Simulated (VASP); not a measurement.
# GeSe in VASP: single point with PBE+D3(BJ)

Aim: the single point of GeSe with PBE+D3(BJ).

Program: VASP 6.6.1. These are calculated values, not measurements. Logs are shortened: lines on timing, memory, paths and dates and some standing lists are left out, and cuts for length are marked.

## Step 1: The cell of the first run

The cell holds a slab with vacuum, 8 atoms: a = 3.963 Å, b = 4.233 Å, c = 22.702 Å, α = 90.00°, β = 90.00°, γ = 90.00°.

## Step 2: Single point, PBE+D3(BJ) (layers slid over each other, then relaxed in part)

INCAR

```
SYSTEM = GeSe
PREC = Accurate
ENCUT = 410
EDIFF = 1E-6
ISMEAR = 0
SIGMA = 0.05
LREAL = .FALSE.
LASPH = .TRUE.
NELM = 120
ALGO = Normal
ISIF = 2
LWAVE = .FALSE.
LCHARG = .FALSE.
LDIPOL = .TRUE.
IDIPOL = 3
DIPOL = 0.5 0.5 0.382
GGA = PE
IVDW = 12
NBANDS = 50
GGA_COMPAT = .FALSE.
NELMDL = -8
```

KPOINTS

```
regular mesh
0
G
  7 6 1
  0 0 0
```

POSCAR

```
GeSe
1.0
    3.9628572388      0.0000000000      0.0000000000
    0.0000000000      4.2334888418      0.0000000000
    0.0000000000      0.0000000000     22.7020383865
Ge Se
4 4
Direct
    0.7500000000      0.5989649116      0.1996109135
    0.2500000000      0.0989649116      0.3099796131
    1.5000000000      1.3489649116      0.4540701149
    1.0000000000      0.8489649116      0.5634754075
    0.2500000000      0.0174857330      0.1982200859
    0.7500000000      0.5174857330      0.3104693499
    1.0000000000      0.7674857330      0.4527939734
    1.5000000000      1.2674857330      0.5654339584
```

Potentials or basis: VASP PAW PBE potentials, release 64 (Ge_d, Se).

The run is started by

```
$ cat potpaw_PBE.64/Ge_d/POTCAR potpaw_PBE.64/Se/POTCAR > POTCAR
$ mpirun -np 1 vasp_std > vasp.out
```

OUTCAR:

```text
SYSTEM = GeSe
   PREC = Accurate
   ENCUT = 410
   EDIFF = 1E-6
   ISMEAR = 0
   LREAL = .FALSE.
   LASPH = .TRUE.
   NELM = 120
   ISIF = 2
   GGA = PE
   IVDW = 12
   NELMDL = -8
 IVDW          = 12

 ion  position               nearest neighbor table
   1  0.750  0.599  0.200-   6 2.54   5 2.66   5 2.66
   2  0.250  0.099  0.310-   5 2.56   6 2.66   6 2.66
   3  0.500  0.349  0.454-   8 2.55   7 2.66   7 2.66
   4  0.000  0.849  0.563-   7 2.54   8 2.66   8 2.66
   5  0.250  0.017  0.198-   2 2.56   1 2.66   1 2.66
   6  0.750  0.517  0.310-   1 2.54   2 2.66   2 2.66
   7  0.000  0.767  0.453-   4 2.54   3 2.66   3 2.66
   8  0.500  0.267  0.565-   3 2.55   4 2.66   4 2.66

  LATTYP: Found a simple orthorhombic cell.
 ALAT       =     3.9628572388
 B/A-ratio  =     1.0682920395
 C/A-ratio  =     5.7287045731

  Lattice vectors:

 A1 = (   3.9628572388,   0.0000000000,   0.0000000000)
 A2 = (   0.0000000000,   4.2334888418,   0.0000000000)
 A3 = (   0.0000000000,   0.0000000000,  22.7020383865)

Analysis of symmetry for initial positions (statically):
=====================================================================
 Subroutine PRICEL returns:
 Original cell was already a primitive cell.

 Routine SETGRP: Setting up the symmetry group for a
 simple orthorhombic supercell.

 Subroutine GETGRP returns: Found  1 space group operations
 (whereof  1 operations were pure point group operations)
 out of a pool of  8 trial point group operations.

The static configuration has the point symmetry C_1 .

Analysis of symmetry for dynamics (positions and initial velocities):
=====================================================================
 Subroutine PRICEL returns:
 Original cell was already a primitive cell.

 Routine SETGRP: Setting up the symmetry group for a
 simple orthorhombic supercell.

 Subroutine GETGRP returns: Found  1 space group operations
 (whereof  1 operations were pure point group operations)
 out of a pool of  8 trial point group operations.

The dynamic configuration has the point symmetry C_1 .

 Subroutine INISYM returns: Found  1 space group operations
 (whereof  1 operations are pure point group operations),
 and found     1 'primitive' translations

----------------------------------------------------------------------------------------

                                     Primitive cell

  volume of cell :     380.8656

  direct lattice vectors                    reciprocal lattice vectors
     3.962857239  0.000000000  0.000000000     0.252343181  0.000000000  0.000000000
     0.000000000  4.233488842  0.000000000     0.000000000  0.236211795  0.000000000
     0.000000000  0.000000000 22.702038386     0.000000000  0.000000000  0.044048908

  length of vectors
     3.962857239  4.233488842 22.702038386     0.252343181  0.236211795  0.044048908

  position of ions in fractional coordinates (direct lattice)
     0.750000000  0.598964912  0.199610914
     0.250000000  0.098964912  0.309979613
     0.500000000  0.348964912  0.454070115
     0.000000000  0.848964912  0.563475408
     0.250000000  0.017485733  0.198220086
     0.750000000  0.517485733  0.310469350
     0.000000000  0.767485733  0.452793973
     0.500000000  0.267485733  0.565433958

  ion indices of the primitive-cell ions
   primitive index   ion index
                 1           1
                 2           2
                 3           3
                 4           4
                 5           5
                 6           6
                 7           7
                 8           8

----------------------------------------------------------------------------------------

 KPOINTS: regular mesh

Automatic generation of k-mesh.
 Grid dimensions read from file:
 generate k-points for:    7    6    1

 Generating k-lattice:

  Cartesian coordinates                     Fractional coordinates (reciprocal lattice)
     0.036049026  0.000000000  0.000000000     0.142857143  0.000000000  0.000000000
     0.000000000  0.039368633  0.000000000     0.000000000  0.166666667  0.000000000
     0.000000000  0.000000000  0.044048908     0.000000000  0.000000000  1.000000000

  Length of vectors
     0.036049026  0.039368633  0.044048908

  Shift w.r.t. Gamma in fractional coordinates (k-lattice)
     0.000000000  0.000000000  0.000000000

 Subroutine IBZKPT returns following result:
 ===========================================

 Found     22 irreducible k-points:

 Following reciprocal coordinates:
            Coordinates               Weight
  0.000000  0.000000  0.000000      1.000000
  0.142857  0.000000  0.000000      2.000000
  0.285714  0.000000  0.000000      2.000000
  0.428571  0.000000  0.000000      2.000000
  0.000000  0.166667  0.000000      2.000000
  0.142857  0.166667  0.000000      2.000000
[... 14 lines left out ...]
  0.285714  0.500000  0.000000      2.000000
  0.428571  0.500000  0.000000      2.000000
   k-points           NKPTS =     22   k-points in BZ     NKDIM =     22   number of bands    NBANDS=     50
   number of dos      NEDOS =    301   number of ions     NIONS =      8
   total plane-waves  NPLWV = 117600
   dimension x,y,z NGX =    28 NGY =   28 NGZ =  150
   dimension x,y,z NGXF=    56 NGYF=   56 NGZF=  300
   ions per type =               4   4
   NGX,Y,Z   is equivalent  to a cutoff of  11.75, 11.00, 10.98 a.u.
   NGXF,Y,Z  is equivalent  to a cutoff of  23.49, 21.99, 21.97 a.u.
 SYSTEM =  GeSe
   PREC   = accura    normal or accurate (medium, high low for compatibility)
   ISTART =      0    job   : 0-new  1-cont  2-samecut
   ICHARG =      2    charge: 1-file 2-atom 10-const
   ISPIN  =      1    spin polarized calculation?
   LNONCOLLINEAR =      F non collinear calculations
   LSORBIT =      F    spin-orbit coupling
   LASPH  =      T    aspherical Exc in radial PAW
   ENCUT  =  410.0 eV  30.13 Ry    5.49 a.u.   6.54  6.99 37.48*2*pi/ulx,y,z
   NELM   =    120;   NELMIN=  2; NELMDL= -8     # of ELM steps
   EDIFF  = 0.1E-05   stopping-criterion for ELM
   LREAL  =      F    real-space projection
   EDIFFG = 0.1E-04   stopping-criterion for IOM
   NSW    =      0    number of steps for IOM
   IBRION =     -1    ionic relax: 0-MD 1-quasi-New 2-CG
   NFREE  =      0    steps in history (QN), initial steepest desc. (CG)
   ISIF   =      2    stress and relaxation
   ISYM   =      2    0-nonsym 1-usesym 2-fastsym
   POTIM  = 0.5000    time-step for ionic-motion
   TEBEG  =    0.0;   TEEND  =   0.0 temperature during run
   PSTRESS=    0.0 pullay stress
   NELECT =      80.0000    total number of electrons
   NUPDOWN=      -1.0000    fix difference up-down
   EMIN   =  10.00;   EMAX   =-10.00  energy-range for DOS
   EFERMI =   0.00;   METHOD = LEGACY
   ISMEAR =     0;   SIGMA  =   0.05  broadening in eV -4-tet -1-fermi 0-gaus
   EFERMI_NEDOS =   21; number of points for ismear=-14 and -15
   IALGO  =     38    algorithm
   IMIX   =      4    mixing-type and parameters
     AMIX     =   0.40;   BMIX     =  1.00
     AMIX_MAG =   1.60;   BMIX_MAG =  1.00
  volume/ion in A,a.u.               =      47.61       321.28
  Fermi-wavevector in a.u.,A,eV,Ry     =   0.973153  1.838992 12.885070  0.947026
  Thomas-Fermi vector in A             =   2.103509
   LORBIT       =      0    0 simple, 1 ext, 2 COOP (PROOUT), +10 PAW based schemes
   GGA     = PE    functional components
   LHFCALC =     F    Hartree Fock is set to
   AEXX    =    0.0000 exact exchange contribution
   IVDW    =    12    specifies the selected vdW correction
   LEPSILON=     F    determine dielectric tensor
   LRPA    =     F    only Hartree local field effects (RPA)
 non-spin polarized calculation
 Gauss-broadening in eV      SIGMA  =   0.05
  energy-cutoff  :      410.00
  volume of cell :      380.87
 maximum number of plane-waves:      7222
 NGX is ok and might be reduce to    28
   NGX = 13   NGY = 13   NGZ = 75

 dipolmoment           0.000000      0.000000     -0.000003 electrons x Angstroem

 number of electron      79.9999972 magnetization

 dipolmoment           0.000000      0.000000      0.003257 electrons x Angstroem

 Free energy of the ion-electron system (eV)
  ---------------------------------------------------
  ext. energy  EPLUGINS =         0.00000000
  ---------------------------------------------------
  free energy    TOTEN  =       -33.70661159 eV

  energy without entropy =      -33.70661159  energy(sigma->0) =      -33.70661159

 E-fermi :  -0.1417     XC(G=0):  -5.3632

 val. band max:       -0.3776832816   @ k =   0.0000   0.3333   0.0000
 cond. band min:       0.7856914697   @ k =   0.4286   0.0000   0.0000
 fundamental gap:      1.1633747513
 Fermi energy:        -0.1416827330

 k-point     1 :       0.0000    0.0000    0.0000
  band No.  band energies     occupation
      1     -24.8568      2.00000
      2     -24.8559      2.00000
      3     -24.8411      2.00000
      4     -24.8399      2.00000
      5     -24.8353      2.00000
      6     -24.8239      2.00000
[... 42 lines left out ...]
     49       3.9822      0.00000
     50       4.4958      0.00000

 k-point     2 :       0.1429    0.0000    0.0000
  band No.  band energies     occupation
      1     -24.8577      2.00000
      2     -24.8548      2.00000
      3     -24.8419      2.00000
      4     -24.8389      2.00000
      5     -24.8350      2.00000
      6     -24.8243      2.00000
[... 42 lines left out ...]
     49       4.1521      0.00000
     50       4.5032      0.00000

 k-point     3 :       0.2857    0.0000    0.0000
  band No.  band energies     occupation
      1     -24.8592      2.00000
      2     -24.8525      2.00000
      3     -24.8433      2.00000
      4     -24.8367      2.00000
      5     -24.8346      2.00000
      6     -24.8251      2.00000
[... 996 lines left out ...]
     49       4.8581      0.00000
     50       4.8912      0.00000

 k-point    22 :       0.4286    0.5000    0.0000
  band No.  band energies     occupation
      1     -24.8629      2.00000
      2     -24.8501      2.00000
      3     -24.8469      2.00000
      4     -24.8343      2.00000
      5     -24.8330      2.00000
      6     -24.8262      2.00000
[... 42 lines left out ...]
     49       5.0969      0.00000
     50       5.1705      0.00000

------------------------ aborting loop because EDIFF is reached ----------------------------------------

 vacuum level on the upper side and lower side of the slab       (xc-potential included)        -0.111        -0.148

 Edisp (eV)   -2.30623

 E8    (eV) :    -1.0206

  FORCE on cell =-STRESS in cart. coord.  units (eV):
  Direction    XX          YY          ZZ          XY          YZ          ZX
  --------------------------------------------------------------------------------------
  -------------------------------------------------------------------------------------
  Total       0.00126     0.17357    -0.15680     0.08498     0.24337     0.21204
  in kB       0.00529     0.73015    -0.65961     0.35746     1.02378     0.89200
  external pressure =        0.03 kB  Pullay stress =        0.00 kB

 VOLUME and BASIS-vectors are now :
 -----------------------------------------------------------------------------
  energy-cutoff  :      410.00
  volume of cell :      380.87
      direct lattice vectors                 reciprocal lattice vectors
     3.962857239  0.000000000  0.000000000     0.252343181  0.000000000  0.000000000
     0.000000000  4.233488842  0.000000000     0.000000000  0.236211795  0.000000000
     0.000000000  0.000000000 22.702038386     0.000000000  0.000000000  0.044048908

 POSITION                                       TOTAL-FORCE (eV/Angst)
 -----------------------------------------------------------------------------------
      2.97214      2.53571      4.53157         0.002295      0.041180     -0.011849
      0.99071      0.41897      7.03717         0.006679     -0.034311      0.012535
      1.98143      1.47734     10.30832         0.030975      0.064301     -0.013239
      0.00000      3.59408     12.79204         0.005825      0.008414      0.013075
      0.99071      0.07403      4.50000        -0.023748     -0.062459     -0.012791
      2.97214      2.19077      7.04829        -0.025402     -0.008188      0.013702
      0.00000      3.24914     10.27935        -0.001449      0.007685     -0.014136
      1.98143      1.13240     12.83650         0.004825     -0.016621      0.012704
 -----------------------------------------------------------------------------------
    total drift:                               -0.000087      0.001945     -0.000981

  FREE ENERGIE OF THE ION-ELECTRON SYSTEM (eV)
  ---------------------------------------------------
  free  energy   TOTEN  =       -36.0128390881 eV

  energy  without entropy=      -36.0128390881  energy(sigma->0) =      -36.01283909

 vacuum level on the upper side and lower side of the slab         4.226         4.190
```

Run time: 9.7 min. Hardware: 1 thread of Oxide Virtual Turin-like, shared host; peak memory 0.44 GiB.

What came out:

```
Free energy                : -36.0128 eV
Largest force              : 0.073 eV/Å
Band gap on the k mesh     : 1.16 eV (least direct gap 1.43 eV)
Dispersion energy per atom : -0.288 eV
```

Forces on the atoms (eV/Å):
```
Ge   0.002  0.041 -0.012
Ge   0.007 -0.034  0.013
Ge   0.031  0.064 -0.013
Ge   0.006  0.008  0.013
Se  -0.024 -0.062 -0.013
Se  -0.025 -0.008  0.014
Se  -0.001  0.008 -0.014
Se   0.005 -0.017  0.013
```

Levels at points of the mesh, in eV from the valence-band top:
| k point | band 38 | band 39 | band 40 | band 41 | band 42 | band 43 |
| --- | --- | --- | --- | --- | --- | --- |
| (0.00, 0.00, 0.00) | -1.68 | -0.62 | -0.37 | 1.29 | 2.65 | 2.95 |
| (0.00, 0.50, 0.00) | -0.33 | -0.32 | -0.24 | 1.55 | 1.61 | 1.67 |

Caveat: the cell differs from its parent crystal (layers slid over each other, then relaxed in part).
